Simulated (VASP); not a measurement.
# Ge8S9 (a cell with a defect) in VASP: relaxation of the atoms with PBE

Aim: the relaxation of the atoms of Ge8S9 (a cell with a defect) with PBE.

All numbers are computed with VASP 6.6.1; they aren't measurements. Logs are shortened: lines on timing, memory, paths and dates and some standing lists are left out, and cuts for length are marked.

## Step 1: The cell of the first run

The cell holds a defect, 17 atoms: a = 5.771 Å, b = 5.771 Å, c = 10.785 Å, α = 90.00°, β = 90.00°, γ = 101.16°.

## Step 2: Relaxation of the atoms, PBE (with an interstitial atom)

Input file INCAR:

```
SYSTEM = Ge8S9
ALGO = Normal
EDIFF = 1E-6
EDIFFG = -0.02
ENCUT = 520
GGA = PE
IBRION = 2
ISIF = 2
ISMEAR = 0
KPAR = 4
LASPH = .TRUE.
LCHARG = .FALSE.
LREAL = Auto
LWAVE = .FALSE.
NELM = 60
NSW = 80
PREC = Accurate
SIGMA = 0.02
```

Input file KPOINTS:

```
Automatic mesh
0
Gamma
  3 3 2
  0 0 0.5
```

Input file POSCAR:

```
Ge8S9
1.0
    0.0000000000     -3.6648200634     -4.4582437440
    0.0000000000     -3.6648200634      4.4582437440
  -10.7854111416      0.0000000000      0.0000000000
Ge S
8 9
Direct
    0.1927420134      0.5572579866      0.1259667815
    0.6927420134      0.0572579866      0.1259667815
    0.8072579866      0.4427420134      0.8740332185
    0.3072579866      0.9427420134      0.8740332185
    0.6927420134      0.5572579866      0.3740332185
    0.1927420134      0.0572579866      0.3740332185
    0.3072579866      0.4427420134      0.6259667815
    0.8072579866      0.9427420134      0.6259667815
    0.1237165686      0.6262834314      0.3470718634
    0.6237165686      0.1262834314      0.3470718634
    0.8762834314      0.3737165686      0.6529281366
    0.3762834314      0.8737165686      0.6529281366
    0.1237165686      0.1262834314      0.1529281366
    0.6237165686      0.6262834314      0.1529281366
    0.8762834314      0.8737165686      0.8470718634
    0.3762834314      0.3737165686      0.8470718634
    0.5488765395      0.7048679324      0.9546548751
```

Potentials or basis: VASP PAW PBE potentials, release 64 (Ge_d, S).

Run with:

```console
cat potpaw_PBE.64/Ge_d/POTCAR potpaw_PBE.64/S/POTCAR > POTCAR
mpirun -np 4 vasp_std > vasp.out
```

OUTCAR:

```text
SYSTEM = Ge8S9
   EDIFF = 1E-6
   EDIFFG = -0.02
   ENCUT = 520
   GGA = PE
   IBRION = 2
   ISIF = 2
   ISMEAR = 0
   LASPH = .TRUE.
   LREAL = Auto
   NELM = 60
   NSW = 80
   PREC = Accurate

 ion  position               nearest neighbor table
   1  0.193  0.557  0.126-  13 2.46  14 2.46   9 2.46  17 2.77
   2  0.693  0.057  0.126-  13 2.46  14 2.46  10 2.46  17 2.75
   3  0.807  0.443  0.874-  15 2.46  16 2.46  11 2.46  17 2.48
   4  0.307  0.943  0.874-  17 2.31  16 2.46  15 2.46  12 2.46
   5  0.693  0.557  0.374-   9 2.46  10 2.46  14 2.46
   6  0.193  0.057  0.374-   9 2.46  10 2.46  13 2.46
   7  0.307  0.443  0.626-  11 2.46  12 2.46  16 2.46
   8  0.807  0.943  0.626-  11 2.46  12 2.46  15 2.46
   9  0.124  0.626  0.347-   5 2.46   6 2.46   1 2.46
  10  0.624  0.126  0.347-   5 2.46   6 2.46   2 2.46
  11  0.876  0.374  0.653-   7 2.46   8 2.46   3 2.46
  12  0.376  0.874  0.653-   7 2.46   8 2.46   4 2.46
  13  0.124  0.126  0.153-   1 2.46   2 2.46   6 2.46
  14  0.624  0.626  0.153-  17 2.25   2 2.46   1 2.46   5 2.46
  15  0.876  0.874  0.847-  17 2.27   4 2.46   3 2.46   8 2.46
  16  0.376  0.374  0.847-  17 2.29   4 2.46   3 2.46   7 2.46
  17  0.549  0.705  0.955-  14 2.25  15 2.27  16 2.29   4 2.31   3 2.48   2 2.75   1 2.77

  LATTYP: Found a base centered orthorhombic cell.
 ALAT       =     7.3296401268
 B/A-ratio  =     1.2164973087
 C/A-ratio  =     1.4714789478

  Lattice vectors:

 A1 = (   0.0000000000,  -3.6648200634,  -4.4582437440)
 A2 = (   0.0000000000,  -3.6648200634,   4.4582437440)
 A3 = ( -10.7854111416,   0.0000000000,   0.0000000000)

Analysis of symmetry for initial positions (statically):
=====================================================================
 Subroutine PRICEL returns:
 Original cell was already a primitive cell.

 Routine SETGRP: Setting up the symmetry group for a
 base centered orthorhombic supercell.

 Subroutine GETGRP returns: Found  1 space group operations
 (whereof  1 operations were pure point group operations)
 out of a pool of  8 trial point group operations.

The static configuration has the point symmetry C_1 .

Analysis of symmetry for dynamics (positions and initial velocities):
=====================================================================
 Subroutine PRICEL returns:
 Original cell was already a primitive cell.

 Routine SETGRP: Setting up the symmetry group for a
 base centered orthorhombic supercell.

 Subroutine GETGRP returns: Found  1 space group operations
 (whereof  1 operations were pure point group operations)
 out of a pool of  8 trial point group operations.

The dynamic configuration has the point symmetry C_1 .

 Subroutine INISYM returns: Found  1 space group operations
 (whereof  1 operations are pure point group operations),
 and found     1 'primitive' translations

----------------------------------------------------------------------------------------

                                     Primitive cell

  volume of cell :     352.4384

  direct lattice vectors                    reciprocal lattice vectors
     0.000000000 -3.664820063 -4.458243744     0.000000000 -0.136432346 -0.112151786
     0.000000000 -3.664820063  4.458243744     0.000000000 -0.136432346  0.112151786
   -10.785411142  0.000000000  0.000000000    -0.092717838  0.000000000  0.000000000

  length of vectors
     5.771208139  5.771208139 10.785411142     0.176612028  0.176612028  0.092717838

  position of ions in fractional coordinates (direct lattice)
     0.192742013  0.557257987  0.125966781
     0.692742013  0.057257987  0.125966781
     0.807257987  0.442742013  0.874033219
     0.307257987  0.942742013  0.874033219
     0.692742013  0.557257987  0.374033219
     0.192742013  0.057257987  0.374033219
[... 9 lines left out ...]
     0.376283431  0.373716569  0.847071863
     0.548876540  0.704867932  0.954654875

  ion indices of the primitive-cell ions
   primitive index   ion index
                 1           1
                 2           2
                 3           3
                 4           4
                 5           5
                 6           6
[... 9 lines left out ...]
                16          16
                17          17

----------------------------------------------------------------------------------------

 KPOINTS: Automatic mesh

Automatic generation of k-mesh.
 Grid dimensions read from file:
 generate k-points for:    3    3    2

 Generating k-lattice:

  Cartesian coordinates                     Fractional coordinates (reciprocal lattice)
     0.000000000 -0.045477449 -0.037383929     0.333333333  0.000000000  0.000000000
     0.000000000 -0.045477449  0.037383929     0.000000000  0.333333333  0.000000000
    -0.046358919  0.000000000  0.000000000     0.000000000  0.000000000  0.500000000

  Length of vectors
     0.058870676  0.058870676  0.046358919

  Shift w.r.t. Gamma in fractional coordinates (k-lattice)
     0.000000000  0.000000000  0.500000000

 Subroutine IBZKPT returns following result:
 ===========================================

 Found      9 irreducible k-points:

 Following reciprocal coordinates:
            Coordinates               Weight
  0.000000  0.000000  0.250000      2.000000
  0.333333 -0.000000  0.250000      2.000000
 -0.333333  0.000000  0.250000      2.000000
 -0.000000  0.333333 -0.250000      2.000000
  0.000000 -0.333333 -0.250000      2.000000
  0.333333  0.333333  0.250000      2.000000
 -0.333333 -0.333333  0.250000      2.000000
 -0.333333  0.333333  0.250000      2.000000
  0.333333 -0.333333  0.250000      2.000000
   k-points           NKPTS =      9   k-points in BZ     NKDIM =      9   number of bands    NBANDS=     99
   number of dos      NEDOS =    301   number of ions     NIONS =     17
   total plane-waves  NPLWV = 184320
   dimension x,y,z NGX =    48 NGY =   48 NGZ =   80
   dimension x,y,z NGXF=    96 NGYF=   96 NGZF=  160
   ions per type =               8   9
   NGX,Y,Z   is equivalent  to a cutoff of  13.83, 13.83, 12.33 a.u.
   NGXF,Y,Z  is equivalent  to a cutoff of  27.65, 27.65, 24.66 a.u.
 SYSTEM =  Ge8S9
   PREC   = accura    normal or accurate (medium, high low for compatibility)
   ISTART =      0    job   : 0-new  1-cont  2-samecut
   ICHARG =      2    charge: 1-file 2-atom 10-const
   ISPIN  =      1    spin polarized calculation?
   LNONCOLLINEAR =      F non collinear calculations
   LSORBIT =      F    spin-orbit coupling
   LASPH  =      T    aspherical Exc in radial PAW
   ENCUT  =  520.0 eV  38.22 Ry    6.18 a.u.  10.73 10.73 20.05*2*pi/ulx,y,z
   NELM   =     60;   NELMIN=  2; NELMDL= -5     # of ELM steps
   EDIFF  = 0.1E-05   stopping-criterion for ELM
   LREAL  =      T    real-space projection
   EDIFFG = -.2E-01   stopping-criterion for IOM
   NSW    =     80    number of steps for IOM
   IBRION =      2    ionic relax: 0-MD 1-quasi-New 2-CG
   NFREE  =      1    steps in history (QN), initial steepest desc. (CG)
   ISIF   =      2    stress and relaxation
   ISYM   =      2    0-nonsym 1-usesym 2-fastsym
   POTIM  = 0.5000    time-step for ionic-motion
   TEBEG  =    0.0;   TEEND  =   0.0 temperature during run
   PSTRESS=    0.0 pullay stress
   NELECT =     166.0000    total number of electrons
   NUPDOWN=      -1.0000    fix difference up-down
   EMIN   =  10.00;   EMAX   =-10.00  energy-range for DOS
   EFERMI =   0.00;   METHOD = LEGACY
   ISMEAR =     0;   SIGMA  =   0.02  broadening in eV -4-tet -1-fermi 0-gaus
   EFERMI_NEDOS =   21; number of points for ismear=-14 and -15
   IALGO  =     38    algorithm
   IMIX   =      4    mixing-type and parameters
     AMIX     =   0.40;   BMIX     =  1.00
     AMIX_MAG =   1.60;   BMIX_MAG =  1.00
  volume/ion in A,a.u.               =      20.73       139.90
  Fermi-wavevector in a.u.,A,eV,Ry     =   1.273747  2.407033 22.074516  1.622431
  Thomas-Fermi vector in A             =   2.406553
   LORBIT       =      0    0 simple, 1 ext, 2 COOP (PROOUT), +10 PAW based schemes
   GGA     = PE    functional components
   LHFCALC =     F    Hartree Fock is set to
   AEXX    =    0.0000 exact exchange contribution
   IVDW    =     0    specifies the selected vdW correction
   LEPSILON=     F    determine dielectric tensor
   LRPA    =     F    only Hartree local field effects (RPA)
 conjugate gradient relaxation of ions
 non-spin polarized calculation
 Gauss-broadening in eV      SIGMA  =   0.02
  energy-cutoff  :      520.00
  volume of cell :      352.44
 maximum number of plane-waves:      9495
 NGX is ok and might be reduce to    48

--------------------------------------- Ionic step        1  -------------------------------------------

 number of electron     166.0000019 magnetization

 Free energy of the ion-electron system (eV)
  ---------------------------------------------------
  ext. energy  EPLUGINS =         0.00000000
  ---------------------------------------------------
  free energy    TOTEN  =       -72.54218807 eV

  energy without entropy =      -72.54098421  energy(sigma->0) =      -72.54158614

------------------------ aborting loop because EDIFF is reached ----------------------------------------

  FORCE on cell =-STRESS in cart. coord.  units (eV):
  Direction    XX          YY          ZZ          XY          YZ          ZX
  --------------------------------------------------------------------------------------
  -------------------------------------------------------------------------------------
  Total       15.3507116     11.2871848      8.7116370      0.0657681     -0.0036691      0.3332319
  in kB       69.7840110     51.3113042     39.6029181      0.2989805     -0.0166795      1.5148653
  external PRESSURE =      53.5660778 kB  Pullay stress =       0.0000000 kB
[... 134 lines left out ...]
  FREE ENERGIE OF THE ION-ELECTRON SYSTEM (eV)
  ---------------------------------------------------
  free  energy   TOTEN  =       -73.7934180481 eV

  energy  without entropy=      -73.7927705869  energy(sigma->0) =      -73.79309432

[... ionic steps 4 to 37 ...]

--------------------------------------- Ionic step       38  -------------------------------------------

 number of electron     165.9999991 magnetization

------------------------ aborting loop because EDIFF is reached ----------------------------------------
[... 97 lines left out ...]
--------------------------------------- Ionic step       40  -------------------------------------------

 number of electron     165.9999993 magnetization

 Free energy of the ion-electron system (eV)
  ---------------------------------------------------
  ext. energy  EPLUGINS =         0.00000000
  ---------------------------------------------------
  free energy    TOTEN  =       -76.18768895 eV

  energy without entropy =      -76.18768895  energy(sigma->0) =      -76.18768895

 E-fermi :   4.9750     XC(G=0):  -9.9793

 val. band max:        4.8781487536   @ k =   0.0000  -0.3333  -0.2500
 cond. band min:       6.1087242513   @ k =  -0.3333   0.3333   0.2500
 fundamental gap:      1.2305754977
 Fermi energy:         4.9750339243

 k-point     1 :       0.0000    0.0000    0.2500
  band No.  band energies     occupation
      1     -20.1398      2.00000
      2     -20.1310      2.00000
      3     -20.1170      2.00000
      4     -20.0759      2.00000
      5     -20.0594      2.00000
      6     -19.8572      2.00000
[... 871 lines left out ...]
     94       7.8531      0.00000
     95       8.0932      0.00000
 [bands above 95 left out]

------------------------ aborting loop because EDIFF is reached ----------------------------------------

  FORCE on cell =-STRESS in cart. coord.  units (eV):
  Direction    XX          YY          ZZ          XY          YZ          ZX
  --------------------------------------------------------------------------------------
  -------------------------------------------------------------------------------------
  Total       11.8372953      5.0931810      6.3647227      0.0011178     -0.0009871     -1.5059986
  in kB       53.8120946     23.1534932     28.9338953      0.0050817     -0.0044873     -6.8462380
  external PRESSURE =      35.2998277 kB  Pullay stress =       0.0000000 kB
[... 32 lines left out ...]
  FREE ENERGIE OF THE ION-ELECTRON SYSTEM (eV)
  ---------------------------------------------------
  free  energy   TOTEN  =       -76.1876889510 eV

  energy  without entropy=      -76.1876889510  energy(sigma->0) =      -76.18768895

 reached required accuracy - stopping structural energy minimisation
```

It took 42 min on 4 MPI ranks of Intel Xeon 6975P-C (Granite Rapids), shared host; peak memory 0.6 GiB.

Results:

| Quantity | Value |
| --- | --- |
| Free energy | -76.1877 eV |
| Energy gained by relaxing | 214.4 meV/atom |
| Ionic steps | 40 |
| Pressure after relaxing | 3.5 GPa |
| Largest force after relaxing | 0.017 eV/Å |
| Band gap on the k mesh | 1.23 eV |

Forces on the atoms (eV/Å):
```
Ge  -0.002  0.004 -0.011
Ge  -0.003 -0.003 -0.011
Ge  -0.008  0.000  0.012
Ge   0.012  0.001 -0.009
Ge  -0.005  0.000  0.003
Ge  -0.005  0.000  0.001
Ge   0.007 -0.006 -0.004
Ge   0.007  0.006 -0.004
S    0.005  0.001 -0.002
S    0.006 -0.002 -0.002
S   -0.006  0.000  0.001
S   -0.009  0.000  0.012
S    0.014  0.000 -0.006
S    0.010  0.000 -0.003
S   -0.007  0.010  0.008
S   -0.008 -0.011  0.010
S   -0.007 -0.001  0.003
```

The path:
| step | energy change (eV) | largest force (eV/Å) | pressure (GPa) |
| --- | --- | --- | --- |
| 1 | 0.0000 | 3.0975 | 5.36 |
| 2 | -0.8466 | 2.6700 | 4.74 |
| 3 | -1.2512 | 3.2446 | 4.88 |
| 4 | -1.6974 | 2.7004 | 4.87 |
| 5 | -2.0005 | 2.5756 | 5.22 |
| 6 | -2.4576 | 1.3356 | 4.62 |
| 7 | -2.7398 | 3.5748 | 4.06 |
| 8 | -3.0352 | 1.5500 | 3.62 |
| 9 | -3.1146 | 1.3248 | 3.41 |
| 10 | -3.2571 | 1.0734 | 3.36 |
| 11 | -3.4599 | 0.7971 | 3.39 |
| 12 | -3.5285 | 0.4044 | 3.31 |
| 13 | -3.5462 | 0.6213 | 3.26 |
| 14 | -3.5775 | 0.3161 | 3.19 |
| 15 | -3.5815 | 0.4714 | 3.16 |
| 16 | -3.6073 | 0.1795 | 3.21 |
| 17 | -3.6119 | 0.2454 | 3.24 |
| 18 | -3.6227 | 0.1797 | 3.29 |
| 19 | -3.6245 | 0.3115 | 3.34 |
| 20 | -3.6320 | 0.1449 | 3.38 |
| 21 | -3.6321 | 0.1879 | 3.40 |
| 22 | -3.6365 | 0.1040 | 3.43 |
| 23 | -3.6377 | 0.1263 | 3.47 |
| 24 | -3.6401 | 0.0887 | 3.47 |
| 25 | -3.6403 | 0.1363 | 3.48 |
| 26 | -3.6420 | 0.0747 | 3.47 |
| 27 | -3.6423 | 0.0862 | 3.47 |
| 28 | -3.6433 | 0.0484 | 3.48 |
| 29 | -3.6435 | 0.0628 | 3.49 |
| 30 | -3.6441 | 0.0456 | 3.50 |
| 31 | -3.6442 | 0.0619 | 3.51 |
| 32 | -3.6446 | 0.0368 | 3.50 |
| 33 | -3.6446 | 0.0403 | 3.51 |
| 34 | -3.6449 | 0.0256 | 3.50 |
| 35 | -3.6450 | 0.0269 | 3.50 |
| 36 | -3.6449 | 0.0472 | 3.49 |
| 37 | -3.6450 | 0.0287 | 3.51 |
| 38 | -3.6453 | 0.0385 | 3.51 |
| 39 | -3.6453 | 0.0497 | 3.54 |
| 40 | -3.6455 | 0.0167 | 3.53 |

Final structure:
```
CELL_PARAMETERS angstrom
0.00000 -3.66482 -4.45824
0.00000 -3.66482 4.45824
-10.78541 0.00000 0.00000
ATOMIC_POSITIONS crystal
Ge 0.19322 0.55154 0.14755
Ge 0.69869 0.05698 0.14751
Ge 0.82182 0.42839 0.86643
Ge 0.28734 0.96285 0.81779
Ge 0.69900 0.55125 0.40072
Ge 0.19642 0.05382 0.38288
Ge 0.30253 0.42949 0.59566
Ge 0.82073 0.94775 0.59567
S 0.12396 0.61762 0.37657
S 0.63261 0.12628 0.37655
S 0.88197 0.36829 0.64731
S 0.39342 0.85682 0.62763
S 0.14712 0.10310 0.16716
S 0.62524 0.62495 0.18543
S 0.89267 0.86634 0.82790
S 0.38389 0.35749 0.82787
S 0.44824 0.80190 0.96402
```

Caveat: the cell differs from its parent crystal (with an interstitial atom).
